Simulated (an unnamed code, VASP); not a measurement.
## One calculation of InSbO, two programs

```xyz
3
Lattice="3.8815 0.0000 0.0000 -1.9407 3.3615 0.0000 0.0000 0.0000 5.3571" Properties=species:S:1:pos:R:3 pbc="T T T"
In    0.0000    0.0000    0.0000
Sb    0.0000    2.2410    2.6786
O     1.9407    1.1205    2.6786
```

Change from the starting cell: species swapped into the NdAlSi type (P-6m2, No. 187).

Alike in both runs: functional PBE; k mesh 12 × 12 × 10; occupations gaussian, width 0.1 eV; no spin polarisation.

The unnamed code relaxed the structure, and its values are those at the end. VASP's run is a single point on that final structure, the one shown.

|  | VASP | unnamed code |
| --- | --- | --- |
| version | VASP 6.6.1 | unnamed code |
| potentials or method | VASP PAW PBE potentials, release 64 (In_d, Sb, O) | scalar-relativistic, plane waves, PAW |
| plane-wave cutoff (eV) | 520 | 420 |
| valence electrons in the cell | 24 | 34 |

The unnamed code gave:

| Property | Result |
| --- | --- |
| gap on the k mesh at the Fermi level (eV) | none |
| pressure (GPa) | 0.0 |

**Question.** Estimate VASP's values.

**Answer.** gap on the k mesh at the Fermi level (eV): none; pressure (GPa): -0.3.

A gap of «none» marks a metal or a gap that the smearing closes. VASP's potentials hold 24 valence electrons a cell and the unnamed code's 34, so a difference there can come from the potentials and not from the codes.

Spin-orbit coupling is off throughout.

Cost of the runs:

- unnamed code: 91 s of wall time on 1 thread of an Intel Xeon Platinum 8488C (Sapphire Rapids), started by `dft run input.yaml --threads 1 --pin off --max-ram 2560MiB --backend cpu --events-out ev --progress --plain --runs-dir out`.

Each run was timed once on a host shared with other jobs, which can slow it. The unnamed code's time covers its whole relaxation, of 4 steps. The unnamed code was a development build. These times show the scale of the cost.
